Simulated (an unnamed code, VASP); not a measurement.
CdBr in VASP and in the unnamed code

File INCAR:

```
SYSTEM = CdBr
PREC = Accurate
ENCUT = 520
EDIFF = 1E-6
ISMEAR = 0
SIGMA = 0.1
LREAL = .False.
LASPH = .True.
NELM = 100
ALGO = Normal
ISIF = 2
LWAVE = .False.
LCHARG = .False.
GGA = PE
NBANDS = 27
```

KPOINTS

```
Automatic mesh
0
Gamma
  4 4 2
  0 0 0
```

POSCAR

```
CdBr
1.0
    3.9697919448      0.0000000000      0.0000000000
    0.7779802344      3.9631485981      0.0000000000
    0.7340330982      0.4561323794      8.9505381738
Cd Br
2 2
Direct
    0.1217790551      0.8681323283      0.4939968851
    0.9562727428      0.9954982531      0.0050671465
    0.6174956735      0.7821880217      0.6860324777
    0.3044525285      0.3541813970      0.3149034906
```

Input for the unnamed code:

```yaml
crystal:
  lattice:
    - [3.9697919448, 0.0, 0.0]
    - [0.7779802344, 3.9631485981, 0.0]
    - [0.7340330982, 0.4561323794, 8.9505381738]
  atoms:
    - { symbol: Cd, position: [0.1217790551, 0.8681323283, 0.4939968851] }
    - { symbol: Cd, position: [0.9562727428, 0.9954982531, 0.0050671465] }
    - { symbol: Br, position: [0.6174956735, 0.7821880217, 0.6860324777] }
    - { symbol: Br, position: [0.3044525285, 0.354181397, 0.3149034906] }
basis:
  ecutwfc: 420
kpoints:
  mp_grid: { grid: [4, 4, 2] }
hamiltonian:
  xc: pbe
scf:
  occupations: { method: gaussian, width: 0.1 }
  lower_state_search: "off"
output:
  forces: true
  stress: true
  eigenvalues: true
```

Change from the starting cell: the structure that the rattled cell fell into.

Alike in both runs: task single point; functional PBE; k mesh 4 × 4 × 2; occupations gaussian, width 0.1 eV; no spin polarisation.

```csv
,VASP,unnamed code
version,VASP 6.6.1,unnamed code
potentials or method,"VASP PAW PBE potentials, release 64 (Cd, Br), cutoff 520 eV","scalar-relativistic, plane waves, PAW"
valence electrons in the cell,38,54
```

VASP gave:

```
gap on the k mesh at the Fermi level (eV)                     : none
pressure (GPa)                                                : 1.5
traceless stress, the component that is largest in VASP (GPa) : 0.44
rms of the force components (eV/Å)                            : 0.031
```

Q: What did the unnamed code give for the same quantities?

A: gap on the k mesh at the Fermi level (eV): none; pressure (GPa): 1.3; traceless stress, the component that is largest in VASP (GPa): 0.47; rms of the force components (eV/Å): 0.023.

Atom by atom the forces differ by 0.017 eV/Å (rms over components). A gap of «none» marks a metal or a gap that the smearing closes. With one functional, cell and mesh, what is left measures potentials, basis and numerics. VASP's potentials hold 38 valence electrons a cell and the unnamed code's 54, so a difference there can come from the potentials and not from the codes.

The k mesh is coarse, so the values compare programs but aren't converged.

Run times:

- unnamed code: 7.4 s of wall time on 1 thread of an Arm Neoverse V1, started by `dft run input.yaml --threads 1 --pin off --max-ram 2048MiB --backend cpu --events-out ev --progress --plain --runs-dir out`.

Each time is that of a single run on a shared host, so it is rough. A run may also have computed things that aren't shown. The unnamed code was a development build. These times show the scale of the cost.
